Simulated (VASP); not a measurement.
# PbSe (Fm-3m) in VASP: notebook

PbSe is run at these levels: PBEsol, LDA; tasks: electric field gradients.

Everything below comes from runs of VASP 6.6.1. Logs are shortened: lines on timing, memory, paths and dates and some standing lists are left out, and cuts for length are marked.

## (1) The cell of the first run

It takes space group Fm-3m (No. 225, cubic). Conventional cell: a = 6.121 Å, b = 6.121 Å, c = 6.121 Å, α = 90.00°, β = 90.00°, γ = 90.00°. Pb (site symmetry m-3m) has 6 Se at 3.06 Å within 4.0 Å. Se (site symmetry m-3m) has 6 Pb at 3.06 Å within 4.0 Å.

## (2) Electric field gradients, PBEsol

Input file INCAR:

```
  PREC = Accurate
  ENCUT = 400
  EDIFF = 1E-8
  ISMEAR = -1
  SIGMA = 0.02
  LREAL = False
  LASPH = True
  NELM = 120
  ALGO = Normal
  ISIF = 2
  LWAVE = False
  LCHARG = False
  GGA = PS
  LEFG = True
  NBANDS = 94
  GGA_COMPAT = False
```

Input file KPOINTS:

```
Automatic mesh
0
Gamma
  3 3 3
```

Input file POSCAR:

```
PbSe
1.0
    0.0000000000      6.1213000000      6.1213000000
    6.1213000000      0.0000000000      6.1213000000
    6.1213000000      6.1213000000      0.0000000000
Pb Se
8 8
Direct
    0.0000000000      0.0000000000      0.0000000000
    0.0000000000      0.0000000000      0.5000000000
    0.0000000000      0.5000000000      0.0000000000
    0.0000000000      0.5000000000      0.5000000000
    0.5000000000      0.0000000000      0.0000000000
    0.5000000000      0.0000000000      0.5000000000
    0.5000000000      0.5000000000      0.0000000000
    0.5000000000      0.5000000000      0.5000000000
    0.2500000000      0.2500000000      0.2500000000
    0.2500000000      0.2500000000      0.7500000000
    0.2500000000      0.7500000000      0.2500000000
    0.2500000000      0.7500000000      0.7500000000
    0.7500000000      0.2500000000      0.2500000000
    0.7500000000      0.2500000000      0.7500000000
    0.7500000000      0.7500000000      0.2500000000
    0.7500000000      0.7500000000      0.7500000000
```

Potentials or basis: VASP PAW PBE potentials, release 64 (Pb_d, Se).

Run with:

```
cat potpaw_PBE.64/Pb_d/POTCAR potpaw_PBE.64/Se/POTCAR > POTCAR
mpirun -np 1 vasp_std > vasp.out
```

OUTCAR:

```text
PREC = Accurate
   ENCUT = 400
   EDIFF = 1E-8
   ISMEAR = -1
   LREAL = False
   LASPH = True
   NELM = 120
   ISIF = 2
   GGA = PS

 ion  position               nearest neighbor table
   1  0.000  0.000  0.000-  10 3.06  11 3.06  12 3.06  13 3.06  14 3.06  15 3.06
   2  0.000  0.000  0.500-   9 3.06  11 3.06  12 3.06  13 3.06  14 3.06  16 3.06
   3  0.000  0.500  0.000-   9 3.06  10 3.06  12 3.06  13 3.06  15 3.06  16 3.06
   4  0.000  0.500  0.500-   9 3.06  10 3.06  11 3.06  14 3.06  15 3.06  16 3.06
   5  0.500  0.000  0.000-   9 3.06  10 3.06  11 3.06  14 3.06  15 3.06  16 3.06
   6  0.500  0.000  0.500-   9 3.06  10 3.06  12 3.06  13 3.06  15 3.06  16 3.06
[... 8 lines left out ...]
  15  0.750  0.750  0.250-   1 3.06   3 3.06   4 3.06   5 3.06   6 3.06   8 3.06
  16  0.750  0.750  0.750-   2 3.06   3 3.06   4 3.06   5 3.06   6 3.06   7 3.06
[... 6 lines left out ...]
 A1 = (   0.0000000000,   6.1213000000,   6.1213000000)
 A2 = (   6.1213000000,   0.0000000000,   6.1213000000)
 A3 = (   6.1213000000,   6.1213000000,   0.0000000000)

Analysis of symmetry for initial positions (statically):
=====================================================================
 Subroutine PRICEL returns following result:

  LATTYP: Found a face centered cubic cell.
 ALAT       =     6.1213000000

  Lattice vectors:

 A1 = (   0.0000000000,   3.0606500000,   3.0606500000)
 A2 = (   3.0606500000,   0.0000000000,   3.0606500000)
 A3 = (   3.0606500000,   3.0606500000,   0.0000000000)

   8 primitive cells build up your supercell.

 Routine SETGRP: Setting up the symmetry group for a
 face centered cubic supercell.

 Subroutine GETGRP returns: Found 48 space group operations
 (whereof 48 operations were pure point group operations)
 out of a pool of 48 trial point group operations.

The static configuration has the point symmetry O_h .

Analysis of symmetry for dynamics (positions and initial velocities):
=====================================================================
 Subroutine PRICEL returns following result:

  LATTYP: Found a face centered cubic cell.
 ALAT       =     6.1213000000

  Lattice vectors:

[... 526 lines left out ...]

------------------------ aborting loop because EDIFF is reached ----------------------------------------

  FORCE on cell =-STRESS in cart. coord.  units (eV):
  Direction    XX          YY          ZZ          XY          YZ          ZX
  --------------------------------------------------------------------------------------
  -------------------------------------------------------------------------------------
  Total       -1.5763776     -1.5763776     -1.5763776     -0.0000000      0.0000000      0.0000000
  in kB       -5.5056658     -5.5056658     -5.5056658     -0.0000000      0.0000000      0.0000000
  external PRESSURE =      -5.5056658 kB  Pullay stress =       0.0000000 kB

 VOLUME and BASIS-vectors are now :
 -----------------------------------------------------------------------------
  energy-cutoff  :      400.00
  volume of cell :      458.73
      direct lattice vectors                 reciprocal lattice vectors
     0.000000000  6.121300000  6.121300000    -0.081681996  0.081681996  0.081681996
     6.121300000  0.000000000  6.121300000     0.081681996 -0.081681996  0.081681996
     6.121300000  6.121300000  0.000000000     0.081681996  0.081681996 -0.081681996

 POSITION                                       TOTAL-FORCE (eV/Angst)
 -----------------------------------------------------------------------------------
      0.00000      0.00000      0.00000        -0.000000     -0.000000      0.000000
      3.06065      3.06065      0.00000         0.000000     -0.000000      0.000000
      3.06065      0.00000      3.06065         0.000000     -0.000000      0.000000
      6.12130      3.06065      3.06065         0.000000      0.000000     -0.000000
      0.00000      3.06065      3.06065        -0.000000     -0.000000     -0.000000
      3.06065      6.12130      3.06065         0.000000     -0.000000      0.000000
[... 8 lines left out ...]
      6.12130      6.12130      9.18195         0.000000      0.000000     -0.000000
      9.18195      9.18195      9.18195         0.000000      0.000000     -0.000000
 -----------------------------------------------------------------------------------
    total drift:                                0.000000      0.000000      0.000000

  FREE ENERGIE OF THE ION-ELECTRON SYSTEM (eV)
  ---------------------------------------------------
  free  energy   TOTEN  =       -71.3598429373 eV

  energy  without entropy=      -71.3594066409  energy(sigma->0) =      -71.35962479

 Electric field gradients (V/A^2)
---------------------------------------------------------------------
 ion       V_xx      V_yy      V_zz      V_xy      V_xz      V_yz
---------------------------------------------------------------------
   1      -0.000     0.000     0.000     0.001     0.001     0.001
   2      -0.000     0.000     0.000     0.001     0.001     0.001
   3      -0.000     0.000     0.000     0.001     0.001     0.001
   4      -0.000     0.000     0.000     0.001     0.001     0.001
   5      -0.000     0.000     0.000     0.001     0.001     0.001
   6      -0.000     0.000     0.000     0.001     0.001     0.001
[... 8 lines left out ...]
  15       0.000     0.000     0.000     0.000     0.000     0.000
  16      -0.000     0.000     0.000     0.000     0.000     0.000
---------------------------------------------------------------------

 Electric field gradients after diagonalization (V/A^2)
 (convention: |V_zz| > |V_xx| > |V_yy|)
----------------------------------------------------------------------
 ion       V_xx      V_yy      V_zz     asymmetry (V_yy - V_xx)/ V_zz
----------------------------------------------------------------------
   1      -0.001    -0.001     0.002       0.000
   2      -0.001    -0.001     0.002       0.000
   3      -0.001    -0.001     0.002       0.000
   4      -0.001    -0.001     0.002       0.000
   5      -0.001    -0.001     0.002       0.000
   6      -0.001    -0.001     0.002       0.000
[... 8 lines left out ...]
  15      -0.000    -0.000     0.001       0.000
  16      -0.000    -0.000     0.001       0.000
----------------------------------------------------------------------

           NMR quadrupolar parameters

 Cq : quadrupolar parameter    Cq=e*Q*V_zz/h
 eta: asymmetry parameters     (V_yy - V_xx)/ V_zz
 Q  : nuclear electric quadrupole moment in mb (millibarn)
----------------------------------------------------------------------
 ion       Cq(MHz)       eta       Q (mb)
----------------------------------------------------------------------
   1       0.000       0.000       1.000
   2       0.000       0.000       1.000
   3       0.000       0.000       1.000
   4       0.000       0.000       1.000
   5       0.000       0.000       1.000
   6       0.000       0.000       1.000
[... 8 lines left out ...]
  15       0.000       0.000       1.000
  16       0.000       0.000       1.000
----------------------------------------------------------------------
```

OSZICAR:

```text
N       E                     dE             d eps       ncg     rms          rms(c)
DAV:   1     0.175345941766E+04    0.17535E+04   -0.61261E+04   752   0.148E+03
DAV:   2     0.190948681687E+03   -0.15625E+04   -0.15192E+04   776   0.447E+02
DAV:   3    -0.560401768150E+02   -0.24699E+03   -0.23641E+03   978   0.210E+02
DAV:   4    -0.728688739140E+02   -0.16829E+02   -0.16587E+02   904   0.561E+01
DAV:   5    -0.734368368512E+02   -0.56796E+00   -0.56657E+00   890   0.930E+00    0.767E+00
DAV:   6    -0.714032567639E+02    0.20336E+01   -0.45750E+00   950   0.766E+00    0.424E+00
DAV:   7    -0.713609449169E+02    0.42312E-01   -0.13825E+00  1072   0.281E+00    0.207E+00
DAV:   8    -0.713716826046E+02   -0.10738E-01   -0.23095E-01   894   0.245E+00    0.449E-01
DAV:   9    -0.713592681043E+02    0.12415E-01   -0.45588E-02   924   0.106E+00    0.143E-01
DAV:  10    -0.713598066190E+02   -0.53851E-03   -0.45539E-03   910   0.216E-01    0.592E-02
DAV:  11    -0.713598506364E+02   -0.44017E-04   -0.27864E-04   940   0.925E-02    0.123E-02
DAV:  12    -0.713598436878E+02    0.69486E-05   -0.42379E-05   964   0.318E-02    0.326E-03
DAV:  13    -0.713598432667E+02    0.42115E-06   -0.31331E-06  1020   0.909E-03    0.142E-03
DAV:  14    -0.713598429715E+02    0.29516E-06   -0.48543E-07   916   0.562E-03    0.656E-04
DAV:  15    -0.713598428791E+02    0.92432E-07   -0.81641E-08   824   0.191E-03    0.140E-04
DAV:  16    -0.713598428992E+02   -0.20145E-07   -0.14626E-09   454   0.222E-04    0.911E-05
DAV:  17    -0.713598429331E+02   -0.33833E-07   -0.31478E-10   438   0.136E-04    0.269E-05
DAV:  18    -0.713598429373E+02   -0.42073E-08   -0.61166E-11   430   0.154E-04
   1 F= -.71359843E+02 E0= -.71359625E+02  d E =-.436296E-03
```

stdout:

```text
POSCAR found type information on POSCAR PbSe
 POSCAR found :  2 types and      16 ions
 scaLAPACK will be used
 -----------------------------------------------------------------------------
|                                                                             |
|                                                                             |
|     You enforced a specific xc type in the INCAR file but a different       |
|     I HOPE YOU KNOW WHAT YOU ARE DOING!                                     |
|                                                                             |
 -----------------------------------------------------------------------------

 LDA part: xc-table for (Slater+PW92), standard interpolation
 POSCAR, INCAR and KPOINTS ok, starting setup
 FFT: planning ... GRIDC
 FFT: planning ... GRID_SOFT
 FFT: planning ... GRID
 WAVECAR not read
 entering main loop
ion   1

ion   2

ion   3

ion   4

ion   5

ion   6

ion   7

ion   8

ion   9

ion  10

ion  11

ion  12

ion  13

ion  14

ion  15

ion  16
```

Run time: 4.1 min. Hardware: 1 thread of Intel Xeon 8259CL, shared host; peak memory 0.43 GiB.

What came out:

| Property | Result |
| --- | --- |
| Free energy | -71.3598 eV |
| Pressure | -0.6 GPa |
| Largest electric field gradient by atom | under 0.05 V/Å² on every atom |

Levels at points of the mesh, in eV from the Fermi level:
| k point | band 77 | band 78 | band 79 | band 80 | band 81 | band 82 | band 83 | band 84 |
| --- | --- | --- | --- | --- | --- | --- | --- | --- |
| (0.00, 0.00, 0.00) | -0.10 | -0.10 | -0.10 | -0.10 | 0.10 | 0.10 | 0.10 | 0.10 |

Caveat: this odd mesh misses L, so gap, dielectric constants and Born charges aren't listed; the PAW data sets were made with another functional, which shifts forces and pressure a little; spin-orbit coupling is left out, which moves the levels of the heavy elements.

(Part 1 of 2 ends here.)
